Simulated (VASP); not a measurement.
# TiC (Fm-3m) in VASP: notebook, part 2 of 2

VASP 6.6.1.

**3. Single point, r2SCAN**

This run uses another cell than the first one, of 9.87 Å³/atom.

The input, POSCAR:

```
TiC
1.0
    0.0000000000      2.1448076170      2.1448076170
    2.1448076170      0.0000000000      2.1448076170
    2.1448076170      2.1448076170      0.0000000000
Ti C
1 1
Direct
    0.0000000000      0.0000000000      0.0000000000
    0.5000000000      0.5000000000      0.5000000000
```

The input, INCAR.step1:

```
PREC = Accurate
ENCUT = 660
ISMEAR = -1
SIGMA = 0.1
LREAL = F
LASPH = T
NELM = 120
NBANDS = 15
GGA = PE
ALGO = Normal
EDIFF = 1E-5
LWAVE = T
LCHARG = F
GGA_COMPAT = F
```

The input, INCAR.step2:

```
PREC = Accurate
ENCUT = 660
EDIFF = 1E-6
ISMEAR = -1
SIGMA = 0.1
LREAL = F
LASPH = T
NELM = 120
ALGO = Normal
ISIF = 2
LWAVE = F
LCHARG = T
METAGGA = R2SCAN
LMIXTAU = T
LELF = T
LVHAR = T
NBANDS = 15
ISTART = 1
GGA_COMPAT = F
```

The input, KPOINTS:

```
Automatic mesh
0
Gamma
  11 11 11
```

Potentials or basis: VASP PAW PBE potentials, release 64 (Ti_sv, C).

On the command line:

```
> cat potpaw_PBE.64/Ti_sv/POTCAR potpaw_PBE.64/C/POTCAR > POTCAR
> cp INCAR.step1 INCAR
> mpirun -np 1 vasp_std > vasp.out
> cp INCAR.step2 INCAR
> mpirun -np 1 vasp_std > vasp.out
```

OUTCAR:

```text
PREC = Accurate
   ENCUT = 660
   EDIFF = 1E-6
   ISMEAR = -1
   LREAL = F
   LASPH = T
   NELM = 120
   ISIF = 2
   METAGGA = R2SCAN
   ISTART = 1

 ion  position               nearest neighbor table
   1  0.000  0.000  0.000-   2 2.14   2 2.14   2 2.14   2 2.14   2 2.14   2 2.14
   2  0.500  0.500  0.500-   1 2.14   1 2.14   1 2.14   1 2.14   1 2.14   1 2.14

  LATTYP: Found a face centered cubic cell.
 ALAT       =     4.2896152340

  Lattice vectors:

 A1 = (   0.0000000000,   2.1448076170,   2.1448076170)
 A2 = (   2.1448076170,   0.0000000000,   2.1448076170)
 A3 = (   2.1448076170,   2.1448076170,   0.0000000000)

Analysis of symmetry for initial positions (statically):
=====================================================================
 Subroutine PRICEL returns:
 Original cell was already a primitive cell.

 Routine SETGRP: Setting up the symmetry group for a
 face centered cubic supercell.

 Subroutine GETGRP returns: Found 48 space group operations
 (whereof 48 operations were pure point group operations)
 out of a pool of 48 trial point group operations.

The static configuration has the point symmetry O_h .

Analysis of symmetry for dynamics (positions and initial velocities):
=====================================================================
 Subroutine PRICEL returns:
 Original cell was already a primitive cell.

 Routine SETGRP: Setting up the symmetry group for a
 face centered cubic supercell.

 Subroutine GETGRP returns: Found 48 space group operations
 (whereof 48 operations were pure point group operations)
 out of a pool of 48 trial point group operations.

The dynamic configuration has the point symmetry O_h .

 Subroutine INISYM returns: Found 48 space group operations
 (whereof 48 operations are pure point group operations),
 and found     1 'primitive' translations

----------------------------------------------------------------------------------------

                                     Primitive cell

  volume of cell :      19.7331

[... 118 lines left out ...]
   LRPA    =     F    only Hartree local field effects (RPA)
 non-spin polarized calculation
  energy-cutoff  :      660.00
  volume of cell :       19.73
 maximum number of plane-waves:       770
 NGX is ok and might be reduce to    28

 number of electron      16.0000001 magnetization

 Free energy of the ion-electron system (eV)
  ---------------------------------------------------
  ext. energy  EPLUGINS =         0.00000000
  ---------------------------------------------------
  free energy    TOTEN  =       -24.86126152 eV

  energy without entropy =      -24.85253113  energy(sigma->0) =      -24.85689633

 E-fermi :   9.8644     XC(G=0): -13.7585

 val. band max:        9.8558591288   @ k =   0.1818   0.1818   0.0000
 cond. band min:       9.9549201299   @ k =   0.0909   0.0000   0.0000
 fundamental gap:      0.0990610011
 Fermi energy:         9.8643829616

 k-point     1 :       0.0000    0.0000    0.0000
  band No.  band energies     occupation
      1     -49.0521      2.00000
      2     -24.0155      2.00000
      3     -24.0155      2.00000
      4     -24.0155      2.00000
      5      -3.5085      2.00000
      6      10.7121      0.00042
      7      10.7121      0.00042
      8      10.7121      0.00042
      9      11.5376      0.00000
     10      11.5376      0.00000
     11      11.5376      0.00000
     12      11.6189      0.00000
     13      11.6189      0.00000
     14      21.4798      0.00000
[... 401 lines left out ...]
      2     -24.3292      2.00000
      3     -24.1371      2.00000
      4     -24.0356      2.00000
      5      -1.6938      2.00000
      6       6.2886      2.00000
      7       7.3763      2.00000
      8       7.7769      2.00000
      9      11.6360      0.00000
     10      12.7485      0.00000
     11      13.7239      0.00000
     12      14.5753      0.00000
     13      17.6488      0.00000
     14      22.6900      0.00000
     15      24.1925      0.00000

 [... further k-points ...]

------------------------ aborting loop because EDIFF is reached ----------------------------------------

  FORCE on cell =-STRESS in cart. coord.  units (eV):
  Direction    XX          YY          ZZ          XY          YZ          ZX
  --------------------------------------------------------------------------------------
  -------------------------------------------------------------------------------------
  Total        1.0087063      1.0087063      1.0087063     -0.0000000     -0.0000000      0.0000000
  in kB       81.8993221     81.8993221     81.8993221     -0.0000000     -0.0000000      0.0000000
  external PRESSURE =      81.8993221 kB  Pullay stress =       0.0000000 kB

 VOLUME and BASIS-vectors are now :
 -----------------------------------------------------------------------------
  energy-cutoff  :      660.00
  volume of cell :       19.73
      direct lattice vectors                 reciprocal lattice vectors
     0.000000000  2.144807617  2.144807617    -0.233121142  0.233121142  0.233121142
     2.144807617  0.000000000  2.144807617     0.233121142 -0.233121142  0.233121142
     2.144807617  2.144807617  0.000000000     0.233121142  0.233121142 -0.233121142

 POSITION                                       TOTAL-FORCE (eV/Angst)
 -----------------------------------------------------------------------------------
      0.00000      0.00000      0.00000        -0.000000     -0.000000     -0.000000
      2.14481      2.14481      2.14481         0.000000      0.000000      0.000000
 -----------------------------------------------------------------------------------
    total drift:                               -0.000000      0.000000      0.000000

  FREE ENERGIE OF THE ION-ELECTRON SYSTEM (eV)
  ---------------------------------------------------
  free  energy   TOTEN  =       -24.8612615209 eV

  energy  without entropy=      -24.8525311307  energy(sigma->0) =      -24.85689633
```

OUTCAR.step1:

```text
PREC = Accurate
   ENCUT = 660
   ISMEAR = -1
   LREAL = F
   LASPH = T
   NELM = 120
[... 651 lines left out ...]
 -----------------------------------------------------------------------------------
      0.00000      0.00000      0.00000        -0.000000     -0.000000      0.000000
      2.14481      2.14481      2.14481         0.000000      0.000000     -0.000000
 -----------------------------------------------------------------------------------
    total drift:                               -0.000000      0.000000      0.000000

  FREE ENERGIE OF THE ION-ELECTRON SYSTEM (eV)
  ---------------------------------------------------
  free  energy   TOTEN  =       -18.7005189359 eV

  energy  without entropy=      -18.6905560368  energy(sigma->0) =      -18.69553749
```

Wall time 3.3 min (1 thread of Intel Xeon 8481C, shared host); peak memory 0.18 GiB.

Results:

```
Free energy            : -24.8613 eV
Pressure               : 8.2 GPa
Band gap on the k mesh : zero (bands 8 and 9 overlap by 1.35 eV)
```

Caveat: the cell stands under pressure; the PAW data sets were made with another functional, which shifts forces and pressure a little.

**4. Single point, r2SCAN**

This run uses another cell than the first one, of 10.67 Å³/atom.

The input, POSCAR:

```
TiC
1.0
    0.0000000000      2.2016499675      2.2016499675
    2.2016499675      0.0000000000      2.2016499675
    2.2016499675      2.2016499675      0.0000000000
Ti C
1 1
Direct
    0.0000000000      0.0000000000      0.0000000000
    0.5000000000      0.5000000000      0.5000000000
```

The input, INCAR.step1:

```
PREC     = Accurate       # precision mode
ENCUT    = 660            # plane-wave cutoff, eV
ISMEAR   = -1             # smearing method
SIGMA    = 0.1            # smearing width, eV
LREAL    = False          # projectors in reciprocal space
LASPH    = True           # aspherical terms in the spheres
NELM     = 120            # most SCF steps
NBANDS   = 15             # bands
GGA      = PE             # functional
ALGO     = Normal         # electronic algorithm
EDIFF    = 1E-5           # SCF threshold, eV
LWAVE    = True           # write WAVECAR
LCHARG   = False          # write CHGCAR
GGA_COMPAT= False
```

The input, INCAR.step2:

```
PREC     = Accurate       # precision mode
ENCUT    = 660            # plane-wave cutoff, eV
EDIFF    = 1E-6           # SCF threshold, eV
ISMEAR   = -1             # smearing method
SIGMA    = 0.1            # smearing width, eV
LREAL    = False          # projectors in reciprocal space
LASPH    = True           # aspherical terms in the spheres
NELM     = 120            # most SCF steps
ALGO     = Normal         # electronic algorithm
ISIF     = 2              # what is computed and relaxed
LWAVE    = False          # write WAVECAR
LCHARG   = False          # write CHGCAR
METAGGA  = R2SCAN         # meta-GGA
LMIXTAU  = True         
NBANDS   = 15             # bands
ISTART   = 1            
GGA_COMPAT= False
```

KPOINTS is that of step 3.

On the command line:

```
> cat potpaw_PBE.64/Ti_sv/POTCAR potpaw_PBE.64/C/POTCAR > POTCAR
> cp INCAR.step1 INCAR
> mpirun -np 1 vasp_std > vasp.out
> cp INCAR.step2 INCAR
> mpirun -np 1 vasp_std > vasp.out
```

It took 1.8 min on 1 thread of Intel Xeon 8481C, shared host; peak memory 0.18 GiB.

The run converged. Its results:

| Item | Value |
| --- | --- |
| Free energy | -24.8406 eV |
| Pressure | -11.6 GPa |
| Band gap on the k mesh | zero (bands 8 and 9 overlap by 1.30 eV) |

Levels at points of the mesh, in eV from the Fermi level:
| k point | band 4 | band 5 | band 6 | band 7 | band 8 | band 9 | band 10 | band 11 | band 12 | band 13 |
| --- | --- | --- | --- | --- | --- | --- | --- | --- | --- | --- |
| (0.00, 0.00, 0.00) | -34.16 | -13.00 | 0.81 | 0.81 | 0.81 | 1.57 | 1.57 | 1.57 | 1.58 | 1.58 |

Caveat: the cell stands under tension; the PAW data sets were made with another functional, which shifts forces and pressure a little.

**5. Overview**

| cell | gap on the mesh (eV) | pressure (GPa) |
| --- | --- | --- |
| a = 3.074 Å, angles 60.0°, 2 atoms | none | -2.7 |
| a = 3.033 Å, angles 60.0°, 2 atoms | none | 8.2 |
| a = 3.114 Å, angles 60.0°, 2 atoms | none | -11.6 |

Alike in all rows: task single point; level r2SCAN; potentials or basis VASP PAW PBE potentials, release 64 (Ti_sv, C); no spin polarisation; k mesh 11 × 11 × 11; cutoff (eV) 660; smearing fermi-dirac 0.1 eV.

Caveats: the PAW data sets were made with another functional, which shifts forces and pressure a little; the cell stands under pressure (at least some runs); the cell stands under tension (at least some runs).

Absolute energies hang on the potentials; compare differences alone.

The gap in the log of VASP goes by the Fermi energy; the results here count the filled bands.